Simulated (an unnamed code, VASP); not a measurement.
# W2N3: VASP beside the unnamed code

```xyz
10
Lattice="3.1263 0.0000 0.0000 -1.5631 2.7074 0.0000 0.0000 0.0000 14.0802" Properties=species:S:1:pos:R:3 pbc="T T T"
W     1.5631    0.9025    2.1774
W     0.0000    1.8050   11.9028
W     0.0000    1.8050    9.2175
W     1.5631    0.9025    4.8627
N     1.5631    0.9025   12.9288
N     0.0000    1.8050    1.1514
N     0.0000    1.8050    5.8887
N     1.5631    0.9025    8.1915
N     1.5631    0.9025   10.5602
N     0.0000    1.8050    3.5201
```

Change from the starting cell: strain +0.080 along x and y, -0.080 along z, atoms carried along.

Alike in both runs: task single point; functional PBE; dispersion D3(BJ); k mesh 18 × 18 × 4; occupations gaussian, width 0.15 eV; no spin polarisation.

```csv
,VASP,unnamed code
version,VASP 6.6.1,unnamed code
potentials or method,"VASP PAW PBE potentials, release 64 (W_sv, N)","scalar-relativistic, plane waves, PAW"
plane-wave cutoff (eV),520,420
valence electrons in the cell,86,86
```

|  | VASP | unnamed code | unnamed code less VASP |
| --- | --- | --- | --- |
| gap on the k mesh at the Fermi level (eV) | none | none | - |
| pressure (GPa) | -18.1 | -19.2 | -1.14 |
| traceless stress, the component that is largest in VASP (GPa) | 38.83 | 38.86 | +0.024 |
| rms of the force components (eV/Å) | 0.755 | 0.748 | -0.0069 |

Atom by atom the forces differ by 0.036 eV/Å (rms over components). A gap of «none» marks a metal or a gap that the smearing closes.

Spin-orbit coupling is off throughout.

Run times:

|  | VASP | unnamed code |
| --- | --- | --- |
| wall time | not given | 64 s |
| run on | 1 core | 2 threads |
| processor | Intel Xeon Platinum 8259CL (Skylake/Cascade Lake) | Intel Xeon at 2.5 GHz (Skylake/Cascade Lake) |
| launch command | `mpirun -np 1 vasp_std > vasp.out` | `dft run input.yaml --threads 2 --pin off --max-ram 5120MiB --backend cpu --events-out ev --progress --plain --runs-dir out` |

Each time is that of a single run on a shared host, so it is rough. A time includes anything else that the run computed. The unnamed code was a development build. These times show the scale of the cost.
